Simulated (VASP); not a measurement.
# Si16Ge (a cell with a defect) in VASP: notebook

Runs on Si16Ge (a cell with a defect). Level: PBE. Tasks: single point.

Everything below comes from runs of VASP 6.6.1. Logs are shortened: lines on timing, memory, paths and dates and some standing lists are left out, and cuts for length are marked.

### Step 1. The cell of the first run

The cell holds a defect, 17 atoms: a = 7.679 Å, b = 7.679 Å, c = 7.679 Å, α = 60.00°, β = 60.00°, γ = 60.00°.

### Step 2. Single point, PBE

INCAR

```
SYSTEM = Si16Ge
ALGO     = Normal         ! electronic algorithm
EDIFF    = 1E-6           ! SCF threshold, eV
ENCUT    = 410            ! plane-wave cutoff, eV
GGA      = PE             ! functional
GGA_COMPAT= .FALSE.      
ISIF     = 2              ! what is computed and relaxed
ISMEAR   = -1             ! smearing method
LASPH    = .TRUE.         ! aspherical terms in the spheres
LCHARG   = .FALSE.        ! write CHGCAR
LREAL    = .FALSE.        ! projectors in reciprocal space
LWAVE    = .FALSE.        ! write WAVECAR
NBANDS   = 53             ! bands
NELM     = 120            ! most SCF steps
PREC     = Accurate       ! precision mode
SIGMA    = 0.05           ! smearing width, eV
```

KPOINTS

```
k-points
0
G
  2 2 2
  0 0 0
```

POSCAR

```
Si16Ge
1.0
    0.0000000000      5.4300000000      5.4300000000
    5.4300000000      0.0000000000      5.4300000000
    5.4300000000      5.4300000000      0.0000000000
Si Ge
16 1
Direct
   -0.0036372007      0.0977071823     -0.1169889503
    0.2080110497      0.0771086556      0.1347513812
   -0.0002209945      0.0127071823      0.4928729282
    0.1165745856      0.1990239411      0.5195764273
   -0.0667403315      0.4060036832     -0.0141068140
    0.1639502762      0.7770441989      0.1589042357
   -0.1083057090      0.6058011050      0.4248802947
    0.0467863720      0.6558471455      0.5894383057
    0.6195856354     -0.0912246777      0.0560865562
    0.6577808471      0.1611694291      0.0994751381
    0.4484622468      0.0751289134      0.5031583794
    0.6330202578      0.1175506446      0.6625414365
    0.4272191529      0.5237753223      0.0107734807
    0.6119060773      0.5860497238      0.1519797422
    0.3666298343      0.4617863720      0.6114732965
    0.5525690608      0.6558103131      0.6495856354
    1.0026979742      0.7526979742      0.9029558011
```

Potentials or basis: VASP PAW PBE potentials, release 64 (Si, Ge_d).

Command:

```bash
$ cat potpaw_PBE.64/Si/POTCAR potpaw_PBE.64/Ge_d/POTCAR > POTCAR
$ mpirun -np 1 vasp_std > vasp.out
```

OUTCAR:

```text
SYSTEM = Si16Ge
   EDIFF = 1E-6
   ENCUT = 410
   GGA = PE
   ISIF = 2
   ISMEAR = -1
   LASPH = .TRUE.
   LREAL = .FALSE.
   NELM = 120
   PREC = Accurate

 ion  position               nearest neighbor table
   1  0.996  0.098  0.883-  10 2.23   4 2.28  17 2.55   6 2.56   5 2.61   2 3.00
   2  0.208  0.077  0.135-   3 2.32   6 2.40   5 2.52   9 2.61   1 3.00
   3  1.000  0.013  0.493-   4 2.16  12 2.32   2 2.32   8 2.33  17 2.76
   4  0.117  0.199  0.520-   3 2.16  11 2.19   1 2.28   7 2.62
   5  0.933  0.406  0.986-  14 2.20   2 2.52   1 2.61   8 2.62  17 2.68  10 3.04
   6  0.164  0.777  0.159-  13 2.27   2 2.40   7 2.46   1 2.56   8 2.72  17 2.91  14 2.97
   7  0.892  0.606  0.425-  16 2.25   8 2.37   6 2.46   4 2.62
   8  0.047  0.656  0.589-  15 2.19   3 2.33   7 2.37   5 2.62  17 2.68   6 2.72
   9  0.620  0.909  0.056-  14 2.23  10 2.29  17 2.43  12 2.59   2 2.61
  10  0.658  0.161  0.099-   1 2.23   9 2.29  13 2.39  11 2.58   5 3.04
  11  0.448  0.075  0.503-   4 2.19  12 2.49  10 2.58  16 2.64
  12  0.633  0.118  0.663-   3 2.32  15 2.38  11 2.49   9 2.59
  13  0.427  0.524  0.011-  16 2.27   6 2.27  10 2.39  14 2.48
  14  0.612  0.586  0.152-   5 2.20   9 2.23  13 2.48  15 2.95   6 2.97
  15  0.367  0.462  0.611-   8 2.19  12 2.38  16 2.71  14 2.95
  16  0.553  0.656  0.650-   7 2.25  13 2.27  11 2.64  15 2.71
  17  0.003  0.753  0.903-   9 2.43   1 2.55   5 2.68   8 2.68   3 2.76   6 2.91

  LATTYP: Found a face centered cubic cell.
 ALAT       =    10.8600000000

  Lattice vectors:

 A1 = (   0.0000000000,   5.4300000000,   5.4300000000)
 A2 = (   5.4300000000,   0.0000000000,   5.4300000000)
 A3 = (   5.4300000000,   5.4300000000,   0.0000000000)

Analysis of symmetry for initial positions (statically):
=====================================================================
 Subroutine PRICEL returns:
 Original cell was already a primitive cell.

 Routine SETGRP: Setting up the symmetry group for a
 face centered cubic supercell.

 Subroutine GETGRP returns: Found  1 space group operations
 (whereof  1 operations were pure point group operations)
 out of a pool of 48 trial point group operations.

The static configuration has the point symmetry C_1 .

Analysis of symmetry for dynamics (positions and initial velocities):
=====================================================================
 Subroutine PRICEL returns:
 Original cell was already a primitive cell.

 Routine SETGRP: Setting up the symmetry group for a
 face centered cubic supercell.

 Subroutine GETGRP returns: Found  1 space group operations
 (whereof  1 operations were pure point group operations)
 out of a pool of 48 trial point group operations.

The dynamic configuration has the point symmetry C_1 .

 Subroutine INISYM returns: Found  1 space group operations
 (whereof  1 operations are pure point group operations),
 and found     1 'primitive' translations

----------------------------------------------------------------------------------------

                                     Primitive cell

  volume of cell :     320.2060

  direct lattice vectors                    reciprocal lattice vectors
     0.000000000  5.430000000  5.430000000    -0.092081031  0.092081031  0.092081031
     5.430000000  0.000000000  5.430000000     0.092081031 -0.092081031  0.092081031
     5.430000000  5.430000000  0.000000000     0.092081031  0.092081031 -0.092081031

  length of vectors
     7.679179644  7.679179644  7.679179644     0.159489025  0.159489025  0.159489025

  position of ions in fractional coordinates (direct lattice)
     0.996362799  0.097707182  0.883011050
     0.208011050  0.077108656  0.134751381
     0.999779006  0.012707182  0.492872928
     0.116574586  0.199023941  0.519576427
     0.933259668  0.406003683  0.985893186
     0.163950276  0.777044199  0.158904236
[... 9 lines left out ...]
     0.552569061  0.655810313  0.649585635
     0.002697974  0.752697974  0.902955801

  ion indices of the primitive-cell ions
   primitive index   ion index
                 1           1
                 2           2
                 3           3
                 4           4
                 5           5
                 6           6
[... 9 lines left out ...]
                16          16
                17          17

----------------------------------------------------------------------------------------

 KPOINTS: k-points

Automatic generation of k-mesh.
 Grid dimensions read from file:
 generate k-points for:    2    2    2

 Generating k-lattice:

  Cartesian coordinates                     Fractional coordinates (reciprocal lattice)
    -0.046040516  0.046040516  0.046040516     0.500000000  0.000000000  0.000000000
     0.046040516 -0.046040516  0.046040516     0.000000000  0.500000000  0.000000000
     0.046040516  0.046040516 -0.046040516     0.000000000  0.000000000  0.500000000

  Length of vectors
     0.079744512  0.079744512  0.079744512

  Shift w.r.t. Gamma in fractional coordinates (k-lattice)
     0.000000000  0.000000000  0.000000000

 Subroutine IBZKPT returns following result:
 ===========================================

 Found      8 irreducible k-points:

 Following reciprocal coordinates:
            Coordinates               Weight
  0.000000  0.000000  0.000000      1.000000
  0.500000  0.000000  0.000000      1.000000
  0.000000  0.500000  0.000000      1.000000
  0.000000  0.000000  0.500000      1.000000
  0.500000  0.500000  0.500000      1.000000
  0.500000  0.500000  0.000000      1.000000
  0.000000  0.500000  0.500000      1.000000
  0.500000  0.000000  0.500000      1.000000
   k-points           NKPTS =      8   k-points in BZ     NKDIM =      8   number of bands    NBANDS=     53
   number of dos      NEDOS =    301   number of ions     NIONS =     17
   total plane-waves  NPLWV = 157464
   dimension x,y,z NGX =    54 NGY =   54 NGZ =   54
   dimension x,y,z NGXF=   108 NGYF=  108 NGZF=  108
   ions per type =              16   1
   NGX,Y,Z   is equivalent  to a cutoff of  11.69, 11.69, 11.69 a.u.
   NGXF,Y,Z  is equivalent  to a cutoff of  23.38, 23.38, 23.38 a.u.
 SYSTEM =  Si16Ge
   PREC   = accura    normal or accurate (medium, high low for compatibility)
   ISTART =      0    job   : 0-new  1-cont  2-samecut
   ICHARG =      2    charge: 1-file 2-atom 10-const
   ISPIN  =      1    spin polarized calculation?
   LNONCOLLINEAR =      F non collinear calculations
   LSORBIT =      F    spin-orbit coupling
   LASPH  =      T    aspherical Exc in radial PAW
   ENCUT  =  410.0 eV  30.13 Ry    5.49 a.u.  12.68 12.68 12.68*2*pi/ulx,y,z
   NELM   =    120;   NELMIN=  2; NELMDL= -5     # of ELM steps
   EDIFF  = 0.1E-05   stopping-criterion for ELM
   LREAL  =      F    real-space projection
   EDIFFG = 0.1E-04   stopping-criterion for IOM
   NSW    =      0    number of steps for IOM
   IBRION =     -1    ionic relax: 0-MD 1-quasi-New 2-CG
   NFREE  =      0    steps in history (QN), initial steepest desc. (CG)
   ISIF   =      2    stress and relaxation
   ISYM   =      2    0-nonsym 1-usesym 2-fastsym
   POTIM  = 0.5000    time-step for ionic-motion
   TEBEG  =    0.0;   TEEND  =   0.0 temperature during run
   PSTRESS=    0.0 pullay stress
   NELECT =      78.0000    total number of electrons
   NUPDOWN=      -1.0000    fix difference up-down
   EMIN   =  10.00;   EMAX   =-10.00  energy-range for DOS
   EFERMI =   0.00;   METHOD = LEGACY
   ISMEAR =    -1;   SIGMA  =   0.05  broadening in eV -4-tet -1-fermi 0-gaus
   EFERMI_NEDOS =   21; number of points for ismear=-14 and -15
   IALGO  =     38    algorithm
   IMIX   =      4    mixing-type and parameters
     AMIX     =   0.40;   BMIX     =  1.00
     AMIX_MAG =   1.60;   BMIX_MAG =  1.00
  volume/ion in A,a.u.               =      18.84       127.11
  Fermi-wavevector in a.u.,A,eV,Ry     =   1.022421  1.932096 14.222785  1.045345
  Thomas-Fermi vector in A             =   2.156100
   LORBIT       =      0    0 simple, 1 ext, 2 COOP (PROOUT), +10 PAW based schemes
   GGA     = PE    functional components
   LHFCALC =     F    Hartree Fock is set to
   AEXX    =    0.0000 exact exchange contribution
   IVDW    =     0    specifies the selected vdW correction
   LEPSILON=     F    determine dielectric tensor
   LRPA    =     F    only Hartree local field effects (RPA)
 non-spin polarized calculation
  energy-cutoff  :      410.00
  volume of cell :      320.21
 maximum number of plane-waves:      6062
 NGX is ok and might be reduce to    54

 number of electron      77.9999999 magnetization

 Free energy of the ion-electron system (eV)
  ---------------------------------------------------
  ext. energy  EPLUGINS =         0.00000000
  ---------------------------------------------------
  free energy    TOTEN  =       -81.69384509 eV

  energy without entropy =      -81.64767285  energy(sigma->0) =      -81.67075897

 E-fermi :   6.6507     XC(G=0):  -9.8823

 val. band max:        6.6366252795   @ k =   0.0000   0.0000   0.5000
 cond. band min:       6.6653805674   @ k =   0.0000   0.5000   0.5000
 fundamental gap:      0.0287552880
 Fermi energy:         6.6506715780

 k-point     1 :       0.0000    0.0000    0.0000
  band No.  band energies     occupation
      1     -17.9720      2.00000
      2     -17.9508      2.00000
      3     -17.9340      2.00000
      4     -17.9023      2.00000
      5     -17.8786      2.00000
      6      -6.2539      2.00000
[... 43 lines left out ...]
     50       8.4440      0.00000
     51       8.6964      0.00000

 k-point     2 :       0.5000    0.0000    0.0000
  band No.  band energies     occupation
      1     -17.9720      2.00000
      2     -17.9509      2.00000
      3     -17.9341      2.00000
      4     -17.9024      2.00000
      5     -17.8787      2.00000
      6      -5.8002      2.00000
[... 316 lines left out ...]
 k-point     8 :       0.5000    0.0000    0.5000
  band No.  band energies     occupation
      1     -17.9720      2.00000
      2     -17.9508      2.00000
      3     -17.9340      2.00000
      4     -17.9024      2.00000
      5     -17.8786      2.00000
      6      -5.5996      2.00000
[... 43 lines left out ...]
     50       9.8297      0.00000
     51      10.0577      0.00000
 [bands above 51 left out]

------------------------ aborting loop because EDIFF is reached ----------------------------------------

  FORCE on cell =-STRESS in cart. coord.  units (eV):
  Direction    XX          YY          ZZ          XY          YZ          ZX
  --------------------------------------------------------------------------------------
  -------------------------------------------------------------------------------------
  Total       11.6634258      2.3351497      7.6182289     -3.5391421      8.8449001     -2.8458331
  in kB       58.3589176     11.6841149     38.1184396    -17.7083909     44.2561907    -14.2393618
  external PRESSURE =      36.0538240 kB  Pullay stress =       0.0000000 kB

 VOLUME and BASIS-vectors are now :
 -----------------------------------------------------------------------------
  energy-cutoff  :      410.00
  volume of cell :      320.21
      direct lattice vectors                 reciprocal lattice vectors
     0.000000000  5.430000000  5.430000000    -0.092081031  0.092081031  0.092081031
     5.430000000  0.000000000  5.430000000     0.092081031 -0.092081031  0.092081031
     5.430000000  5.430000000  0.000000000     0.092081031  0.092081031 -0.092081031

 POSITION                                       TOTAL-FORCE (eV/Angst)
 -----------------------------------------------------------------------------------
      5.32530     10.20500      5.94080         0.859062      1.215514      0.603850
      1.15040      1.86120      1.54820        -0.100677     -0.690564      0.604299
      2.74530      8.10510      5.49780        -0.870822     -0.889912     -1.483849
      3.90200      3.45430      1.71370         2.491979     -1.318522      1.921730
      7.55800     10.42100      7.27220        -2.041368      0.996675      0.922489
      5.08220      1.75310      5.10960         0.679008     -0.926976     -0.328582
[... 9 lines left out ...]
      7.08830      6.52770      6.56150         0.678408     -2.466812     -0.390548
      8.99020      4.91770      4.10180        -0.672859      0.877653      0.155893
 -----------------------------------------------------------------------------------
    total drift:                               -0.000243     -0.000285     -0.000601

  FREE ENERGIE OF THE ION-ELECTRON SYSTEM (eV)
  ---------------------------------------------------
  free  energy   TOTEN  =       -81.6938450932 eV

  energy  without entropy=      -81.6476728469  energy(sigma->0) =      -81.67075897
```

It took 2.8 min on 1 thread of Intel Xeon 8481C, shared host; peak memory 0.4 GiB.

Results:

```yaml
Free_energy: -81.6938 eV
Pressure: 3.6 GPa
Largest_force: 3.421 eV/Å
Band_gap_on_the_k_mesh: zero (bands 39 and 40 overlap by 0.03 eV)
```

Forces on the atoms (eV/Å):
```
Si   0.859  1.216  0.604
Si  -0.101 -0.691  0.604
Si  -0.871 -0.890 -1.484
Si   2.492 -1.319  1.922
Si  -2.041  0.997  0.922
Si   0.679 -0.927 -0.329
Si  -1.647  1.069  0.573
Si   0.262 -0.486 -1.462
Si   0.374 -2.184  0.324
Si   2.184  0.060 -1.228
Si  -2.083  2.444  1.124
Si   0.649 -0.747 -1.233
Si  -0.694  0.896  0.095
Si   0.933  0.152 -2.790
Si  -0.999  1.998  2.591
Si   0.678 -2.467 -0.391
Ge  -0.673  0.878  0.156
```

Caveat: the k points lie up to 0.50 Å⁻¹ apart; the atoms stand as in a frame of molecular dynamics.

(Continued in part 2 of 2.)

The gap in the log of VASP goes by the Fermi energy; the results here count the filled bands.